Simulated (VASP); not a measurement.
A run of VASP 6.6.1 is set up as follows.

The input INCAR:

```
SYSTEM = Li3Ta
ALGO = Fast
EDIFF = 1E-6
EDIFFG = -0.04
ENCUT = 600
GGA = PE
IBRION = 2
ISIF = 3
ISMEAR = 0
LASPH = .TRUE.
LCHARG = .FALSE.
LREAL = .FALSE.
LWAVE = .FALSE.
NELM = 80
NSW = 90
PREC = Accurate
SIGMA = 0.1
```

The input KPOINTS:

```
k-points
0
G
  6 6 6
  0 0 0
```

File POSCAR:

```
Li3Ta
1.0
   -1.8131289043      1.8131289043      4.0501061239
    1.8131289043     -1.8131289043      4.0501061239
    1.8131289043      1.8131289043     -4.0501061239
Li Ta
3 1
Direct
    0.5000000000      0.5000000000      0.0000000000
    0.2500000000      0.7500000000      0.5000000000
    0.7500000000      0.2500000000      0.5000000000
    0.0000000000      0.0000000000      0.0000000000
```

Potentials or basis: VASP PAW PBE potentials, release 64 (Li_sv, Ta_pv).

Launch:

```bash
$ cat potpaw_PBE.64/Li_sv/POTCAR potpaw_PBE.64/Ta_pv/POTCAR > POTCAR
$ mpirun -np 1 vasp_std > vasp.out
```

Task: Estimate the space group after relaxing (to 0.1 Å).

Result: I4/mmm (No. 139).

Task: Predict the relaxed cell.

Result: a = 5.336 Å, b = 5.336 Å, c = 5.336 Å, α = 138.57°, β = 138.57°, γ = 60.03°.

Stress tensor (GPa, compression positive):
```
-0.14  0.00  0.00
 0.00 -0.14  0.00
 0.00  0.00  0.01
```

Caveat: the cutoff is under 1.25 times the usual one of these potentials, so pressure, stress and relaxed cells hold a basis-set (Pulay) error.

Time and hardware: the PBE cell relaxation behind this (4 atoms in its input) took 27 min of wall time on one MPI rank of virtual AMD Turin. The host was shared with other jobs, which can slow a run.
